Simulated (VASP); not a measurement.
# W12S23F (a cell with a defect) in VASP: settings compared, part 2 of 3

VASP 6.6.1. Earlier steps stand in the parts before.

## (3) Electric field gradients, PBEsol

The input, INCAR:

```
ALGO = Normal
EDIFF = 1E-8
ENCUT = 520
GGA = PS
ISIF = 2
ISMEAR = -1
LASPH = True
LCHARG = False
LEFG = True
LREAL = Auto
LUSENCCL = False
LWAVE = False
NBANDS = 180
NELECT = 312.0
NELM = 100
PREC = Accurate
SIGMA = 0.01
```

The input, KPOINTS:

```
k-points
0
Gamma
  4 3 2
```

The input, POSCAR:

```
W12S23F
1.0
    6.3600000000      0.0000000000      0.0000000000
   -4.7700000000      8.2618823520      0.0000000000
    0.0000000000      0.0000000000     12.5000000000
W F S
12 1 23
Direct
    0.1666666666      0.2222222222      0.2500000000
    0.1666666666      0.5555555556      0.2500000000
    0.1666666666      0.8888888889      0.2500000000
    0.6666666666      0.2222222222      0.2500000000
    0.6666666666      0.5555555556      0.2500000000
    0.6666666666      0.8888888889      0.2500000000
    0.3333333334      0.1111111111      0.7500000000
    0.3333333334      0.4444444444      0.7500000000
    0.3333333334      0.7777777778      0.7500000000
    0.8333333334      0.1111111111      0.7500000000
    0.8333333334      0.4444444444      0.7500000000
    0.8333333334      0.7777777778      0.7500000000
    0.1666666666      0.2222222222      0.6250000000
    0.1666666666      0.5555555556      0.6250000000
    0.1666666666      0.8888888889      0.6250000000
    0.6666666666      0.2222222222      0.6250000000
    0.6666666666      0.5555555556      0.6250000000
    0.6666666666      0.8888888889      0.6250000000
    0.3333333334      0.1111111111      0.1250000000
    0.3333333334      0.4444444444      0.1250000000
    0.3333333334      0.7777777778      0.1250000000
    0.8333333334      0.1111111111      0.1250000000
    0.8333333334      0.4444444444      0.1250000000
    0.8333333334      0.7777777778      0.1250000000
    0.1666666666      0.2222222222      0.8750000000
    0.1666666666      0.5555555556      0.8750000000
    0.1666666666      0.8888888889      0.8750000000
    0.6666666666      0.2222222222      0.8750000000
    0.6666666666      0.5555555556      0.8750000000
    0.6666666666      0.8888888889      0.8750000000
    0.3333333334      0.1111111111      0.3750000000
    0.3333333334      0.4444444444      0.3750000000
    0.3333333334      0.7777777778      0.3750000000
    0.8333333334      0.1111111111      0.3750000000
    0.8333333334      0.4444444444      0.3750000000
    0.8333333334      0.7777777778      0.3750000000
```

Potentials or basis: VASP PAW PBE potentials, release 64 (W_sv, F, S).

On the command line:

```bash
cat potpaw_PBE.64/W_sv/POTCAR potpaw_PBE.64/F/POTCAR potpaw_PBE.64/S/POTCAR > POTCAR
mpirun -np 1 vasp_std > vasp.out
```

OUTCAR:

```text
EDIFF = 1E-8
   ENCUT = 520
   GGA = PS
   ISIF = 2
   ISMEAR = -1
   LASPH = True
   LREAL = Auto
   NELECT = 312.0
   NELM = 100
   PREC = Accurate

 ion  position               nearest neighbor table
   1  0.167  0.222  0.250-  22 2.41  34 2.41  32 2.41  20 2.41  19 2.41  31 2.41   3 3.18   6 3.18
                             4 3.18   4 3.18   5 3.18   2 3.18
   2  0.167  0.556  0.250-  23 2.41  35 2.41  33 2.41  21 2.41  20 2.41  32 2.41   3 3.18   6 3.18
                             5 3.18   5 3.18   4 3.18   1 3.18
   3  0.167  0.889  0.250-  24 2.41  36 2.41  31 2.41  19 2.41  33 2.41  21 2.41   2 3.18   1 3.18
                             5 3.18   4 3.18   6 3.18   6 3.18
   4  0.667  0.222  0.250-  19 2.41  31 2.41  23 2.41  35 2.41  34 2.41  22 2.41   6 3.18   3 3.18
                             1 3.18   1 3.18   2 3.18   5 3.18
   5  0.667  0.556  0.250-  20 2.41  32 2.41  24 2.41  36 2.41  35 2.41  23 2.41   6 3.18   3 3.18
                             2 3.18   2 3.18   1 3.18   4 3.18
   6  0.667  0.889  0.250-  21 2.41  33 2.41  22 2.41  34 2.41  24 2.41  36 2.41   5 3.18   4 3.18
                             2 3.18   1 3.18   3 3.18   3 3.18
   7  0.333  0.111  0.750-  16 2.41  28 2.41  27 2.41  15 2.41  13 2.41  25 2.41   8 3.18   9 3.18
                            11 3.18  12 3.18  10 3.18  10 3.18
   8  0.333  0.444  0.750-  17 2.41  29 2.41  25 2.41  13 2.41  26 2.41  14 2.41   7 3.18  10 3.18
                            11 3.18  11 3.18  12 3.18   9 3.18
   9  0.333  0.778  0.750-  18 2.41  30 2.41  26 2.41  14 2.41  27 2.41  15 2.41   7 3.18  10 3.18
[... 29 lines left out ...]
  35  0.833  0.444  0.375-   2 2.41   4 2.41   5 2.41
  36  0.833  0.778  0.375-   3 2.41   5 2.41   6 2.41

  LATTYP: Found a simple monoclinic cell.
 ALAT       =     6.3600000000
 B/A-ratio  =     1.9654088050
 C/A-ratio  =     1.3228756555
 COS(beta)  =    -0.1889822365

  Lattice vectors:

 A1 = (   6.3600000000,   0.0000000000,   0.0000000000)
 A2 = (   0.0000000000,   0.0000000000,  12.5000000000)
 A3 = (  -1.5900000000,  -8.2618823520,   0.0000000000)

Analysis of symmetry for initial positions (statically):
=====================================================================
[... 2650 lines left out ...]
 -----------------------------------------------------------------------------------
     -0.00000      1.83597      3.12500         0.000527      0.003028      0.012674
     -1.59000      4.58993      3.12500         0.010753     -0.002856     -0.003988
     -3.18000      7.34390      3.12500         0.003134      0.010259     -0.001068
      3.18000      1.83597      3.12500        -0.000522     -0.017194     -0.006908
      1.59000      4.58993      3.12500        -0.010245     -0.000445     -0.004889
     -0.00000      7.34390      3.12500        -0.002572      0.011439      0.000820
[... 28 lines left out ...]
      3.18000      3.67195      4.68750         0.001298     -0.003496     -0.155400
      1.59000      6.42591      4.68750         0.000128      0.002464     -0.161427
 -----------------------------------------------------------------------------------
    total drift:                                0.000010      0.000000     -0.000250

  FREE ENERGIE OF THE ION-ELECTRON SYSTEM (eV)
  ---------------------------------------------------
  free  energy   TOTEN  =      -307.4643511916 eV

  energy  without entropy=     -307.4626270043  energy(sigma->0) =     -307.46348910

 Electric field gradients (V/A^2)
---------------------------------------------------------------------
 ion       V_xx      V_yy      V_zz      V_xy      V_xz      V_yz
---------------------------------------------------------------------
   1      77.565    77.517  -155.082     0.022    -0.012     0.096
   2      77.152    77.038  -154.190     0.429    -0.867     1.406
   3      77.586    76.729  -154.315     0.035     0.468    -1.718
   4      77.009    77.499  -154.509    -0.004     0.020     0.711
   5      76.999    76.981  -153.980    -0.400     0.868     0.999
   6      77.341    76.722  -154.063    -0.005    -0.487    -1.519
[... 28 lines left out ...]
  35      21.803    21.665   -43.468    -0.008    -0.014    -0.081
  36      21.761    21.882   -43.642    -0.018     0.013    -0.158
---------------------------------------------------------------------

 Electric field gradients after diagonalization (V/A^2)
 (convention: |V_zz| > |V_xx| > |V_yy|)
----------------------------------------------------------------------
 ion       V_xx      V_yy      V_zz     asymmetry (V_yy - V_xx)/ V_zz
----------------------------------------------------------------------
   1      77.574    77.509  -155.082       0.000
   2      77.529    76.673  -154.202       0.006
   3      77.588    76.740  -154.329       0.005
   4      77.501    77.009  -154.511       0.003
   5      77.390    76.597  -153.987       0.005
   6      77.342    76.732  -154.074       0.004
[... 28 lines left out ...]
  35      21.803    21.665   -43.468       0.003
  36      21.885    21.758   -43.643       0.003
----------------------------------------------------------------------

           NMR quadrupolar parameters

 Cq : quadrupolar parameter    Cq=e*Q*V_zz/h
 eta: asymmetry parameters     (V_yy - V_xx)/ V_zz
 Q  : nuclear electric quadrupole moment in mb (millibarn)
----------------------------------------------------------------------
 ion       Cq(MHz)       eta       Q (mb)
----------------------------------------------------------------------
   1      -0.375       0.000       1.000
   2      -0.373       0.006       1.000
   3      -0.373       0.005       1.000
   4      -0.374       0.003       1.000
   5      -0.372       0.005       1.000
   6      -0.373       0.004       1.000
[... 28 lines left out ...]
  35      -0.105       0.003       1.000
  36      -0.106       0.003       1.000
----------------------------------------------------------------------
```

OSZICAR:

```text
N       E                     dE             d eps       ncg     rms          rms(c)
DAV:   1     0.358131241838E+04    0.35813E+04   -0.16742E+05  5528   0.174E+03
DAV:   2     0.875407128713E+01   -0.35726E+04   -0.34817E+04  5720   0.486E+02
[... 14 lines left out ...]
DAV:  17    -0.307464350857E+03    0.41412E-06   -0.24294E-05  6584   0.183E-02    0.901E-03
DAV:  18    -0.307464351638E+03   -0.78115E-06   -0.77114E-06  6032   0.709E-03    0.821E-03
DAV:  19    -0.307464351470E+03    0.16824E-06   -0.62881E-07  6176   0.287E-03    0.537E-03
DAV:  20    -0.307464351199E+03    0.27117E-06   -0.10834E-06  5960   0.317E-03    0.124E-03
DAV:  21    -0.307464351186E+03    0.12838E-07   -0.16605E-07  5280   0.131E-03    0.990E-04
DAV:  22    -0.307464351192E+03   -0.57007E-08   -0.16309E-08  4064   0.433E-04
   1 F= -.30746435E+03 E0= -.30746349E+03  d E =-.172419E-02
```

Wall time 12 min (1 × NVIDIA H100 80GB with 1 thread of AMD EPYC 7R13 (Zen 3), shared host); peak memory 2.2 GiB.

Results:

```
Free energy                             : -307.4644 eV
Largest force                           : 2.231 eV/Å
Largest electric field gradient by atom : W -155.1, -154.2, -154.3, -154.5, -154.0, -154.1, +274.6, +270.4, -157.6, +276.0, -174.5, -166.0; F +15.1; S -42.9, -38.9, -43.8, -43.2, -43.9, -44.0, -44.3, -43.0, -43.7, -28.4, -54.5, -60.3, -54.1, -53.9, -45.9, -46.0, -43.6, -45.8, -43.5 (each value once) V/Å²
```

Forces on the atoms (eV/Å):
```
W    0.001  0.003  0.013
W    0.011 -0.003 -0.004
W    0.003  0.010 -0.001
W   -0.001 -0.017 -0.007
W   -0.010  0.000 -0.005
W   -0.003  0.011  0.001
W   -0.311  0.068 -0.352
W   -0.009 -0.267 -0.319
W   -0.036 -0.023 -0.296
W    0.312  0.087 -0.375
W    0.011 -0.266 -0.166
W    0.030  0.321 -0.212
F   -0.009  0.030  2.231
S    0.122 -0.130  0.156
S   -0.066  0.172  0.181
S    0.001 -0.070  0.175
S   -0.123 -0.131  0.107
S    0.065  0.171  0.154
S   -0.005  0.000  0.164
S    0.000 -0.007  0.164
S    0.001  0.002  0.173
S    0.004  0.000  0.165
S    0.000  0.000  0.172
S   -0.002  0.001  0.171
S    0.002 -0.018 -0.839
S    0.298 -0.004 -0.077
S    0.142  0.289 -0.065
S    0.000 -0.462 -0.154
S   -0.299 -0.034 -0.095
S   -0.129  0.267 -0.053
S   -0.007  0.005 -0.175
S   -0.002 -0.012 -0.178
S   -0.001  0.002 -0.162
S    0.008  0.005 -0.176
S    0.001 -0.003 -0.155
S    0.000  0.002 -0.161
```

Electric field gradients, principal values (V/Å²):
```tsv
atom	least	middle	greatest (by size)
1 W	77.509	77.574	-155.082
2 W	76.673	77.529	-154.202
3 W	76.740	77.588	-154.329
4 W	77.009	77.501	-154.511
5 W	76.597	77.390	-153.987
6 W	76.732	77.342	-154.074
7 W	-37.404	-237.220	274.623
8 W	-29.120	-241.321	270.441
9 W	67.962	89.613	-157.575
10 W	-37.614	-238.400	276.014
11 W	85.188	89.291	-174.479
12 W	79.017	87.028	-166.046
13 F	-7.442	-7.680	15.122
14 S	15.733	27.216	-42.949
15 S	14.705	28.189	-42.894
16 S	8.962	29.969	-38.931
17 S	16.031	27.746	-43.777
18 S	15.914	27.330	-43.244
19 S	21.934	21.992	-43.926
20 S	21.829	22.139	-43.968
21 S	22.079	22.257	-44.336
22 S	21.923	21.988	-43.911
23 S	21.347	21.650	-42.997
24 S	21.746	21.968	-43.714
25 S	13.880	14.533	-28.413
26 S	14.745	39.716	-54.462
27 S	14.391	40.101	-54.491
28 S	19.140	41.185	-60.325
29 S	14.252	39.809	-54.061
30 S	13.646	40.261	-53.907
31 S	22.598	23.254	-45.853
32 S	22.661	23.357	-46.018
33 S	21.759	21.831	-43.590
34 S	22.539	23.218	-45.757
35 S	21.665	21.803	-43.468
36 S	21.758	21.885	-43.643
```

Caveat: the cell carries a net charge on a neutralising background, which shifts energy and pressure; without QUAD_EFG the Cq values of the log hold for a quadrupole moment of 1 mb, not for the nuclei; the PAW data sets were made with another functional, which shifts forces and pressure a little.

[end of part 2 of 3]
